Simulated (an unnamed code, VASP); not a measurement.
# One calculation of AlAg, two programs

INCAR

```
PREC = Accurate
ENCUT = 520
EDIFF = 1E-7
ISMEAR = -1
SIGMA = 0.1
LREAL = F
LASPH = T
NELM = 60
ALGO = Normal
ISIF = 2
LWAVE = F
LCHARG = F
GGA = CA
NBANDS = 14
```

KPOINTS

```
Automatic mesh
0
Gamma
  7 7 4
```

The input POSCAR:

```
AlAg
1.0
    2.9263865500      0.0000000000      0.0000000000
   -1.4631932800      2.5343251000      0.0000000000
    0.0000000000      0.0000000000      4.4276044300
Al Ag
1 1
Direct
   -0.0108298907     -0.0208174165      0.4935045869
    0.6769960945      0.2772148829      0.0201920836
```

Input for the unnamed code:

```yaml
crystal:
  lattice:
    - [2.92638655, 0.0, 0.0]
    - [-1.46319328, 2.5343251, 0.0]
    - [0.0, 0.0, 4.42760443]
  atoms:
    - { symbol: Al, position: [-0.010829890709368649, -0.020817416465647016, 0.4935045869337575] }
    - { symbol: Ag, position: [0.6769960944925723, 0.27721488289792184, 0.020192083599323212] }
kpoints:
  mp_grid:
    grid: [7, 7, 4]
hamiltonian:
  xc: lda
  pseudopotentials:
    kind: paw
scf:
  occupations:
    method: fermi_dirac
    width: 0.1
output:
  forces: true
```

Alike in both runs: task single point; functional LDA; k mesh 7 × 7 × 4; occupations fermi-dirac, width 0.1 eV; no spin polarisation.

|  | VASP | unnamed code |
| --- | --- | --- |
| version | VASP 6.6.1 | unnamed code |
| potentials or method | VASP PAW LDA potentials, release 64 (Al, Ag) | plane waves, PAW |
| plane-wave cutoff (eV) | 520 | 420 |
| valence electrons in the cell | 14 | 22 |

The unnamed code gave:

```
rms of the force components (eV/Å) : 0.345
```

Question: Which values does VASP return?

Answer: rms of the force components (eV/Å): 0.351.

LDA's correlation is that of Perdew and Zunger in VASP and of Perdew and Wang (1992) in the unnamed code. Atom by atom the forces differ by 0.005 eV/Å (rms over components). VASP's potentials hold 14 valence electrons a cell and the unnamed code's 22, so a difference there can come from the potentials and not from the codes.
